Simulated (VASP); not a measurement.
ZrS2: single point with PBE+D3(BJ)

System: ZrS2, a slab with vacuum.

```
S Zr
1.0
     3.43000    0.00000    0.00000
    -1.71500    2.97047    0.00000
     0.00000    0.00000   31.84163
S Zr
2 1
Direct
  0.66667 0.33333 0.45539
  0.33333 0.66667 0.54461
  0.00000 0.00000 0.50000
```

```yaml
Program: VASP 6.6.1
Task: single point
Functional: PBE
Dispersion: D3(BJ)
Potentials_or_basis: VASP PAW PBE potentials, release 64 (S, Zr_sv)
Cutoff: 400 eV
k_mesh: 9 × 9 × 1
Occupations: gaussian, width 0.02 eV
Spin: no spin polarisation
Dipole_correction: yes
Further_INCAR_settings: ALGO = Normal; EDIFF = 1e-06; NBANDS = 19; NELMDL = -8
```

| Quantity | Value |
| --- | --- |
| Largest force | 2.026 eV/Å |
| Band gap on the k mesh | 0.74 eV (least direct gap 1.60 eV) |
| Dispersion energy per atom | -0.283 eV |

Forces on the atoms (eV/Å):
```
S    0.000  0.000 -2.026
S    0.000  0.000  2.026
Zr   0.000  0.000  0.000
```

Levels at points of the mesh, in eV from the valence-band top:
```tsv
k point	band 10	band 11	band 12	band 13	band 14	band 15
(0.00, 0.00, 0.00)	-1.42	0.00	0.00	1.60	1.60	2.45
```

Wall time 2.3 min on 1 thread of Intel Xeon 8481C (shared host), peak memory 0.36 GiB.

Caveat: semilocal functionals underestimate gaps, and a narrow one can read as zero.
